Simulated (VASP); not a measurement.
AlAs, 12 atoms in the cell. The cell holds a slab with vacuum, 12 atoms: a = 4.050 Å, b = 5.728 Å, c = 25.125 Å, α = 90.00°, β = 90.00°, γ = 90.00°. 

| Quantity | Value |
| --- | --- |
| Program | VASP 6.6.1 |
| Task | relaxation of the atoms |
| Functional | PBE |
| Potentials or basis | VASP PAW PBE potentials, release 64 (Al, As) |
| Cutoff | 520 eV |
| k mesh | 7 × 5 × 1 |
| Occupations | gaussian, width 0.05 eV |
| Spin | no spin polarisation |
| Dipole correction | yes |
| Further INCAR settings | ALGO = Normal; EDIFF = 1e-06; IBRION = 2; EDIFFG = -0.02; NSW = 80 |

Potentials or basis: VASP PAW PBE potentials, release 64 (Al, As).

Launch:

```console
$ cat potpaw_PBE.64/Al/POTCAR potpaw_PBE.64/As/POTCAR > POTCAR
$ mpirun -np 2 vasp_std > vasp.out
```

Hardware: 2 MPI ranks on Intel(R) Xeon(R) Platinum 8488C (Sapphire Rapids), on a shared host.

Task: How long does it take, and how much memory?

Result: Wall time 22 min on 2 MPI ranks on Intel(R) Xeon(R) Platinum 8488C (Sapphire Rapids), with other jobs on the host, peak memory 0.74 GiB a rank. Counts: scf iterations 166, k points 12, ion steps 18.
